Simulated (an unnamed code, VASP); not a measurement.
AlN in VASP and in the unnamed code

```
CELL_PARAMETERS angstrom
4.40252 0.00000 0.00000
0.00000 -4.40252 0.00000
0.00000 0.00000 -4.40252
ATOMIC_POSITIONS crystal
Al 0.93929 0.05724 0.93929
Al 0.50000 0.50000 0.00000
Al 0.50000 0.00000 0.50000
Al 0.00000 0.50000 0.50000
N 0.75000 0.75000 0.75000
N 0.25000 0.25000 0.75000
N 0.25000 0.75000 0.25000
N 0.75000 0.25000 0.25000
```

Alike in both runs: task single point; functional PBE; k mesh 6 × 6 × 6; occupations gaussian, width 0.05 eV; no spin polarisation.

```csv
,VASP,unnamed code
version,VASP 6.6.1,unnamed code
potentials or method,"VASP PAW PBE potentials, release 64 (Al, N)","scalar-relativistic, plane waves, PAW"
plane-wave cutoff (eV),520,420
valence electrons in the cell,32,32
```

The unnamed code gave:

| Quantity | Value |
| --- | --- |
| gap on the k mesh at the Fermi level (eV) | 0.54 |
| least direct gap on the mesh (eV) | 0.60 |
| pressure (GPa) | 3.7 |
| traceless stress, the component that is largest in VASP (GPa) | 0.93 |
| rms of the force components (eV/Å) | 1.360 |

Q: Estimate VASP's values.

A: gap on the k mesh at the Fermi level (eV): 0.53; least direct gap on the mesh (eV): 0.59; pressure (GPa): 3.5; traceless stress, the component that is largest in VASP (GPa): 0.94; rms of the force components (eV/Å): 1.360.

Atom by atom the forces differ by 0.004 eV/Å (rms over components).

Cost of the runs:

- unnamed code: 15 s of wall time on 2 threads of an Arm Neoverse N1, started by `dft run input.yaml --threads 2 --pin off --max-ram 4096MiB --backend cpu --events-out ev --progress --plain --runs-dir out`.

Each time is that of a single run on a shared host, so it is rough. A run may also have computed things that aren't shown. The unnamed code was a development build. These times show the scale of the cost.
